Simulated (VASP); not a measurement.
# NbH8 (I4/mmm) in VASP: further runs

NbH8 is run at these levels: PBE; tasks: single point, relaxation of cell and atoms.

Everything below comes from runs of VASP 6.6.1. Logs are shortened: lines on timing, memory, paths and dates and some standing lists are left out, and cuts for length are marked.

**1. The cell of the first run**

The structure is tetragonal, space group I4/mmm (No. 139). The conventional cell has a = 7.031 Å, b = 7.031 Å, c = 2.837 Å, α = 90.00°, β = 90.00°, γ = 90.00°. Nb (site symmetry 4/mmm) has 12 H at 1.85 to 1.99 Å within 2.5 Å. H (site symmetry m2m) has 13 H at 1.93 to 2.84 Å and 2 Nb at 1.99 Å within 2.9 Å. H (site symmetry m2m) has 1 Nb at 1.85 Å and 4 H at 1.93 Å within 2.5 Å.

The cell was generated, and may not be a known phase.

**2. Single point, PBE**

The input, INCAR:

```
PREC = Accurate ; ENCUT = 520
EDIFF = 1E-6 ; ISMEAR = 0
SIGMA = 0.1 ; LREAL = False
LASPH = True ; NELM = 80
ALGO = Fast ; ISIF = 2
LWAVE = False ; LCHARG = True
GGA = PE ; LELF = True
LVHAR = True ; NBANDS = 20
```

The input, KPOINTS:

```
regular mesh
0
Gamma
  6 6 6
```

The input, POSCAR:

```
NbH8
1.0
   -3.5157193821      3.5157193821      1.4183504083
    3.5157193821     -3.5157193821      1.4183504083
    3.5157193821      3.5157193821     -1.4183504083
Nb H
1 8
Direct
    0.0000000000      0.0000000000      0.0000000000
    0.3600003208      0.3600003208      0.7200006416
    0.3600003208      0.6399996792      0.0000000000
    0.6399996792      0.6399996792      0.2799993584
    0.6399996792      0.3600003208      0.0000000000
    0.0000000000      0.2629883511      0.2629883511
    0.2629883511      0.0000000000      0.2629883511
    0.0000000000      0.7370116489      0.7370116489
    0.7370116489      0.0000000000      0.7370116489
```

Potentials or basis: VASP PAW PBE potentials, release 64 (Nb_sv, H).

Started as:

```bash
$ cat potpaw_PBE.64/Nb_sv/POTCAR potpaw_PBE.64/H/POTCAR > POTCAR
$ mpirun -np 1 vasp_std > vasp.out
```

OUTCAR:

```text
PREC = Accurate
   ENCUT = 520
   EDIFF = 1E-6
   ISMEAR = 0
   LREAL = False
   LASPH = True
   NELM = 80
   ISIF = 2
   GGA = PE

 ion  position               nearest neighbor table
   1  0.000  0.000  0.000-   6 1.85   7 1.85   8 1.85   9 1.85
   2  0.360  0.360  0.720-
   3  0.360  0.640  0.000-
   4  0.640  0.640  0.280-
   5  0.640  0.360  0.000-
   6  0.000  0.263  0.263-   1 1.85
   7  0.263  0.000  0.263-   1 1.85
   8  0.000  0.737  0.737-   1 1.85
   9  0.737  0.000  0.737-   1 1.85

  LATTYP: Found a body centered tetragonal cell.
 ALAT       =     7.0314387642
 C/A-ratio  =     0.4034310632

  Lattice vectors:

 A1 = (  -3.5157193821,   3.5157193821,   1.4183504083)
 A2 = (   3.5157193821,  -3.5157193821,   1.4183504083)
 A3 = (   3.5157193821,   3.5157193821,  -1.4183504083)

Analysis of symmetry for initial positions (statically):
=====================================================================
 Subroutine PRICEL returns:
 Original cell was already a primitive cell.

 Routine SETGRP: Setting up the symmetry group for a
 body centered tetragonal supercell.

 Subroutine GETGRP returns: Found 16 space group operations
 (whereof 16 operations were pure point group operations)
 out of a pool of 16 trial point group operations.

The static configuration has the point symmetry D_4h.

Analysis of symmetry for dynamics (positions and initial velocities):
=====================================================================
 Subroutine PRICEL returns:
 Original cell was already a primitive cell.

 Routine SETGRP: Setting up the symmetry group for a
 body centered tetragonal supercell.

 Subroutine GETGRP returns: Found 16 space group operations
 (whereof 16 operations were pure point group operations)
 out of a pool of 16 trial point group operations.

The dynamic configuration has the point symmetry D_4h.

 Subroutine INISYM returns: Found 16 space group operations
 (whereof 16 operations are pure point group operations),
 and found     1 'primitive' translations

----------------------------------------------------------------------------------------

                                     Primitive cell

  volume of cell :      70.1248

  direct lattice vectors                    reciprocal lattice vectors
    -3.515719382  3.515719382  1.418350408     0.000000000  0.142218404  0.352522196
     3.515719382 -3.515719382  1.418350408     0.142218404  0.000000000  0.352522196
     3.515719382  3.515719382 -1.418350408     0.142218404  0.142218404  0.000000000

  length of vectors
     5.170327207  5.170327207  5.170327207     0.380128890  0.380128890  0.201127196

  position of ions in fractional coordinates (direct lattice)
     0.000000000  0.000000000  0.000000000
     0.360000321  0.360000321  0.720000642
     0.360000321  0.639999679  0.000000000
     0.639999679  0.639999679  0.279999358
     0.639999679  0.360000321  0.000000000
     0.000000000  0.262988351  0.262988351
     0.262988351  0.000000000  0.262988351
     0.000000000  0.737011649  0.737011649
     0.737011649  0.000000000  0.737011649

  ion indices of the primitive-cell ions
   primitive index   ion index
                 1           1
                 2           2
                 3           3
                 4           4
                 5           5
                 6           6
                 7           7
                 8           8
                 9           9

----------------------------------------------------------------------------------------

 KPOINTS: regular mesh

Automatic generation of k-mesh.
 Grid dimensions read from file:
 generate k-points for:    6    6    6

 Generating k-lattice:

  Cartesian coordinates                     Fractional coordinates (reciprocal lattice)
     0.000000000  0.023703067  0.058753699     0.166666667  0.000000000  0.000000000
     0.023703067  0.000000000  0.058753699     0.000000000  0.166666667  0.000000000
     0.023703067  0.023703067  0.000000000     0.000000000  0.000000000  0.166666667

  Length of vectors
     0.063354815  0.063354815  0.033521199

  Shift w.r.t. Gamma in fractional coordinates (k-lattice)
     0.000000000  0.000000000  0.000000000

 Subroutine IBZKPT returns following result:
 ===========================================

 Found     30 irreducible k-points:

 Following reciprocal coordinates:
            Coordinates               Weight
  0.000000  0.000000  0.000000      1.000000
  0.166667  0.000000  0.000000      8.000000
  0.333333 -0.000000  0.000000      8.000000
  0.500000  0.000000  0.000000      4.000000
  0.166667  0.166667  0.000000      8.000000
  0.333333  0.166667 -0.000000     16.000000
[... 16 lines left out ...]
 -0.333333 -0.333333  0.166667      8.000000
 -0.166667 -0.333333  0.166667      8.000000
 [... further k-points ...]
   k-points           NKPTS =     30   k-points in BZ     NKDIM =     30   number of bands    NBANDS=     20
   number of dos      NEDOS =    301   number of ions     NIONS =      9
   total plane-waves  NPLWV =  64000
   dimension x,y,z NGX =    40 NGY =   40 NGZ =   40
   dimension x,y,z NGXF=    80 NGYF=   80 NGZF=   80
   ions per type =               1   8
   NGX,Y,Z   is equivalent  to a cutoff of  12.86, 12.86, 12.86 a.u.
   NGXF,Y,Z  is equivalent  to a cutoff of  25.72, 25.72, 25.72 a.u.
 SYSTEM =  unknown system
   PREC   = accura    normal or accurate (medium, high low for compatibility)
   ISTART =      0    job   : 0-new  1-cont  2-samecut
   ICHARG =      2    charge: 1-file 2-atom 10-const
   ISPIN  =      1    spin polarized calculation?
   LNONCOLLINEAR =      F non collinear calculations
   LSORBIT =      F    spin-orbit coupling
   LASPH  =      T    aspherical Exc in radial PAW
   ENCUT  =  520.0 eV  38.22 Ry    6.18 a.u.   9.61  9.61  9.61*2*pi/ulx,y,z
   NELM   =     80;   NELMIN=  2; NELMDL= -5     # of ELM steps
   EDIFF  = 0.1E-05   stopping-criterion for ELM
   LREAL  =      F    real-space projection
   EDIFFG = 0.1E-04   stopping-criterion for IOM
   NSW    =      0    number of steps for IOM
   IBRION =     -1    ionic relax: 0-MD 1-quasi-New 2-CG
   NFREE  =      0    steps in history (QN), initial steepest desc. (CG)
   ISIF   =      2    stress and relaxation
   ISYM   =      2    0-nonsym 1-usesym 2-fastsym
   POTIM  = 0.5000    time-step for ionic-motion
   TEBEG  =    0.0;   TEEND  =   0.0 temperature during run
   PSTRESS=    0.0 pullay stress
   NELECT =      21.0000    total number of electrons
   NUPDOWN=      -1.0000    fix difference up-down
   EMIN   =  10.00;   EMAX   =-10.00  energy-range for DOS
   EFERMI =   0.00;   METHOD = LEGACY
   ISMEAR =     0;   SIGMA  =   0.10  broadening in eV -4-tet -1-fermi 0-gaus
   EFERMI_NEDOS =   21; number of points for ismear=-14 and -15
   IALGO  =     68    algorithm
   IMIX   =      4    mixing-type and parameters
     AMIX     =   0.40;   BMIX     =  1.00
     AMIX_MAG =   1.60;   BMIX_MAG =  1.00
  volume/ion in A,a.u.               =       7.79        52.58
  Fermi-wavevector in a.u.,A,eV,Ry     =   1.095277  2.069773 16.321979  1.199632
  Thomas-Fermi vector in A             =   2.231598
   LORBIT       =      0    0 simple, 1 ext, 2 COOP (PROOUT), +10 PAW based schemes
   GGA     = PE    functional components
   LHFCALC =     F    Hartree Fock is set to
   AEXX    =    0.0000 exact exchange contribution
   IVDW    =     0    specifies the selected vdW correction
   LEPSILON=     F    determine dielectric tensor
   LRPA    =     F    only Hartree local field effects (RPA)
 non-spin polarized calculation
 RMM-DIIS sequential band-by-band and
 Gauss-broadening in eV      SIGMA  =   0.10
  energy-cutoff  :      520.00
  volume of cell :       70.12
 maximum number of plane-waves:      1909
 NGX is ok and might be reduce to    40

 number of electron      21.0000003 magnetization

 Free energy of the ion-electron system (eV)
  ---------------------------------------------------
  ext. energy  EPLUGINS =         0.00000000
  ---------------------------------------------------
  free energy    TOTEN  =       -32.19699930 eV

  energy without entropy =      -32.19125409  energy(sigma->0) =      -32.19412669

 E-fermi :   0.4645     XC(G=0):  -8.7577

 val. band max:        0.4183277406   @ k =  -0.1667  -0.1667   0.1667
 cond. band min:       0.4841932504   @ k =  -0.3333  -0.3333   0.3333
 fundamental gap:      0.0658655099
 Fermi energy:         0.4645070544

 k-point     1 :       0.0000    0.0000    0.0000
  band No.  band energies     occupation
      1     -53.4025      2.00000
      2     -29.5545      2.00000
      3     -29.5545      2.00000
      4     -29.0223      2.00000
      5      -7.6383      2.00000
      6      -2.7703      2.00000
[... 12 lines left out ...]
     19      13.0747      0.00000
     20      13.0751      0.00000

 k-point     2 :       0.1667    0.0000    0.0000
  band No.  band energies     occupation
      1     -53.3721      2.00000
      2     -29.5170      2.00000
      3     -29.5169      2.00000
      4     -29.3071      2.00000
      5      -6.9513      2.00000
      6      -3.1295      2.00000
[... 12 lines left out ...]
     19      12.2336      0.00000
     20      12.8239      0.00000

 k-point     3 :       0.3333   -0.0000    0.0000
  band No.  band energies     occupation
      1     -53.3104      2.00000
      2     -29.8464      2.00000
      3     -29.4407      2.00000
      4     -29.4407      2.00000
      5      -5.1964      2.00000
      6      -3.7019      2.00000
[... 12 lines left out ...]
     19       9.8823      0.00000
     20      11.1419      0.00000

 k-point     4 :       0.5000    0.0000    0.0000
  band No.  band energies     occupation
      1     -53.2793      2.00000
      2     -30.1028      2.00000
      3     -29.4021      2.00000
      4     -29.4021      2.00000
      5      -4.1432      2.00000
      6      -4.0462      2.00000
[... 12 lines left out ...]
     19      10.8480      0.00000
     20      12.3670      0.00000

 k-point     5 :       0.1667    0.1667    0.0000
  band No.  band energies     occupation
      1     -53.3104      2.00000
      2     -29.8464      2.00000
      3     -29.4408      2.00000
      4     -29.4404      2.00000
      5      -5.2968      2.00000
      6      -3.6493      2.00000
[... 12 lines left out ...]
     19       9.8229      0.00000
     20      10.5770      0.00000
[... 353 lines left out ...]
      6      -4.2844      2.00000
[... 12 lines left out ...]
     19      11.4908      0.00000
     20      12.6072      0.00000

 k-point    22 :      -0.1667    0.5000    0.1667
  band No.  band energies     occupation
      1     -53.3104      2.00000
      2     -29.8464      2.00000
      3     -29.4413      2.00000
      4     -29.4413      2.00000
      5      -4.6704      2.00000
      6      -4.0092      2.00000
[... 12 lines left out ...]
     19      11.2387      0.00000
     20      12.5297      0.00000

 k-point    23 :      -0.3333   -0.3333    0.1667
  band No.  band energies     occupation
      1     -53.3104      2.00000
      2     -29.8464      2.00000
      3     -29.4417      2.00000
      4     -29.4413      2.00000
      5      -4.4160      2.00000
      6      -4.1828      2.00000
[... 12 lines left out ...]
     19      12.1175      0.00000
     20      12.7500      0.00000

 k-point    24 :      -0.1667   -0.3333    0.1667
  band No.  band energies     occupation
      1     -53.2792      2.00000
      2     -30.1028      2.00000
      3     -29.4021      2.00000
      4     -29.4021      2.00000
      5      -4.0803      2.00000
      6      -4.0526      2.00000
[... 12 lines left out ...]
     19      10.8406      0.00000
     20      12.0143      0.00000

 [... further k-points ...]

------------------------ aborting loop because EDIFF is reached ----------------------------------------

  FORCE on cell =-STRESS in cart. coord.  units (eV):
  Direction    XX          YY          ZZ          XY          YZ          ZX
  --------------------------------------------------------------------------------------
  -------------------------------------------------------------------------------------
  Total       -0.0746864     -0.0746864      0.0087353      0.0000000     -0.0000000      0.0000000
  in kB       -1.7063968     -1.7063968      0.1995803      0.0000000     -0.0000000      0.0000000
  external PRESSURE =      -1.0710711 kB  Pullay stress =       0.0000000 kB

 VOLUME and BASIS-vectors are now :
 -----------------------------------------------------------------------------
  energy-cutoff  :      520.00
  volume of cell :       70.12
      direct lattice vectors                 reciprocal lattice vectors
    -3.515719382  3.515719382  1.418350408     0.000000000  0.142218404  0.352522196
     3.515719382 -3.515719382  1.418350408     0.142218404  0.000000000  0.352522196
     3.515719382  3.515719382 -1.418350408     0.142218404  0.142218404  0.000000000

 POSITION                                       TOTAL-FORCE (eV/Angst)
 -----------------------------------------------------------------------------------
      0.00000      0.00000      0.00000        -0.000000      0.000000     -0.000000
      2.53132      2.53132     -0.00000         0.004455      0.004455      0.000000
      0.98440     -0.98440      1.41835        -0.004455      0.004455     -0.000000
      0.98440      0.98440      1.41835        -0.004455     -0.004455     -0.000000
     -0.98440      0.98440      1.41835         0.004455     -0.004455     -0.000000
      1.84919      0.00000      0.00000        -0.020319      0.000000      0.000000
      0.00000      1.84919      0.00000         0.000000     -0.020319      0.000000
      5.18225      0.00000      0.00000         0.020319      0.000000     -0.000000
      0.00000      5.18225      0.00000         0.000000      0.020319     -0.000000
 -----------------------------------------------------------------------------------
    total drift:                               -0.000000     -0.000000      0.000000

  FREE ENERGIE OF THE ION-ELECTRON SYSTEM (eV)
  ---------------------------------------------------
  free  energy   TOTEN  =       -32.1969992980 eV

  energy  without entropy=      -32.1912540853  energy(sigma->0) =      -32.19412669
```

Run time: 1.7 min. Hardware: 1 thread of Oxide Virtual Turin-like, shared host; peak memory 0.21 GiB.

Results:

```yaml
Free_energy: -32.1970 eV
Pressure: -0.1 GPa
Largest_force: 0.020 eV/Å
Band_gap_on_the_k_mesh: zero (an odd number of electrons rules out a gap without spin polarisation)
```

Forces in eV/Å, atoms in the order of the input:
```
Nb   0.000  0.000  0.000
H    0.004  0.004  0.000
H   -0.004  0.004  0.000
H   -0.004 -0.004  0.000
H    0.004 -0.004  0.000
H   -0.020  0.000  0.000
H    0.000 -0.020  0.000
H    0.020  0.000  0.000
H    0.000  0.020  0.000
```

Levels at points of the mesh, in eV from the Fermi level:
| k point | band 7 | band 8 | band 9 | band 10 | band 11 | band 12 | band 13 | band 14 |
| --- | --- | --- | --- | --- | --- | --- | --- | --- |
| (0.00, 0.00, 0.00) | -3.23 | -3.18 | -2.99 | -2.83 | 2.56 | 2.56 | 3.28 | 3.28 |
| (0.50, 0.00, 0.00) | -3.32 | -2.79 | -2.39 | -0.39 | -0.26 | 1.57 | 1.73 | 6.29 |
| (0.50, 0.50, 0.00) | -3.52 | -2.85 | -2.80 | -1.94 | 1.51 | 3.27 | 3.33 | 3.66 |
| (0.50, 0.50, 0.50) | -4.70 | -4.30 | -2.16 | -1.57 | 3.32 | 3.32 | 3.33 | 3.33 |

Caveat: the k points lie up to 0.40 Å⁻¹ apart, too coarse for converged energies and pressures of a metal; an odd number of electrons without spin polarisation forces a metal; a magnetic or distorted state may lie lower.

**3. Single point, PBE**

This run uses another cell than the first one, of 8.18 Å³/atom.

The input, INCAR:

```
ALGO = Fast ; EDIFF = 1E-6
ENCUT = 520 ; GGA = PE
ISIF = 2 ; ISMEAR = 0
LASPH = T ; LCHARG = F
LREAL = F ; LWAVE = F
NBANDS = 20 ; NELM = 100
PREC = Accurate ; SIGMA = 0.1
```

The input, KPOINTS:

```
k-points
0
Gamma
  6 6 6
```

The input, POSCAR:

```
NbH8
1.0
   -3.3979383300      3.3979383300      1.5930901700
    3.3979383300     -3.3979383300      1.5930901700
    3.3979383300      3.3979383300     -1.5930901700
Nb H
1 8
Direct
    0.0000000000      0.0000000000      0.0000000000
    0.3330000000      0.3330000000      0.6660000100
    0.3330000000      0.6670000000      0.0000000000
    0.6670000000      0.6670000000      0.3339999900
    0.6670000000      0.3330000000      0.0000000000
    0.0000000000      0.3269999900      0.3269999900
    0.3269999900      0.0000000000      0.3269999900
    0.0000000000      0.6730000100      0.6730000100
    0.6730000100      0.0000000000      0.6730000100
```

Potentials or basis: VASP PAW PBE potentials, release 64 (Nb_sv, H).

Started as:

```bash
$ cat potpaw_PBE.64/Nb_sv/POTCAR potpaw_PBE.64/H/POTCAR > POTCAR
$ mpirun -np 1 vasp_std > vasp.out
```

Wall time 1.9 min (1 thread of Oxide Virtual Turin-like, shared host); peak memory 0.22 GiB.

The run converged. Its results:

```yaml
Free_energy: -29.3176 eV
Pressure: -23.6 GPa
Largest_force: 1.325 eV/Å
Band_gap_on_the_k_mesh: zero (an odd number of electrons rules out a gap without spin polarisation)
```

Forces in eV/Å, atoms in the order of the input:
```
Nb   0.000  0.000  0.000
H    0.937  0.937  0.000
H   -0.937  0.937  0.000
H   -0.937 -0.937  0.000
H    0.937 -0.937  0.000
H   -1.264  0.000  0.000
H    0.000 -1.264  0.000
H    1.264  0.000  0.000
H    0.000  1.264  0.000
```

Stress tensor (GPa, compression positive):
```
-22.81   0.00   0.00
  0.00 -22.81   0.00
  0.00   0.00 -25.32
```

Levels at points of the mesh, in eV from the Fermi level:
```csv
k point,band 8,band 9,band 10,band 11,band 12,band 13
"(0.00, 0.00, 0.00)",-1.77,-1.77,-0.98,2.02,2.02,2.12
"(0.50, 0.00, 0.00)",-1.68,-1.41,-0.83,-0.66,1.15,1.97
"(0.50, 0.50, 0.00)",-1.95,-0.85,-0.59,-0.13,2.11,2.23
"(0.50, 0.50, 0.50)",-4.39,-0.78,-0.20,2.22,2.22,2.59
```

Caveat: the k points lie up to 0.36 Å⁻¹ apart, too coarse for converged energies and pressures of a metal; an odd number of electrons without spin polarisation forces a metal; a magnetic or distorted state may lie lower.

(Part 1 of 2 ends here.)

The gap in the log of VASP goes by the Fermi energy; the results here count the filled bands.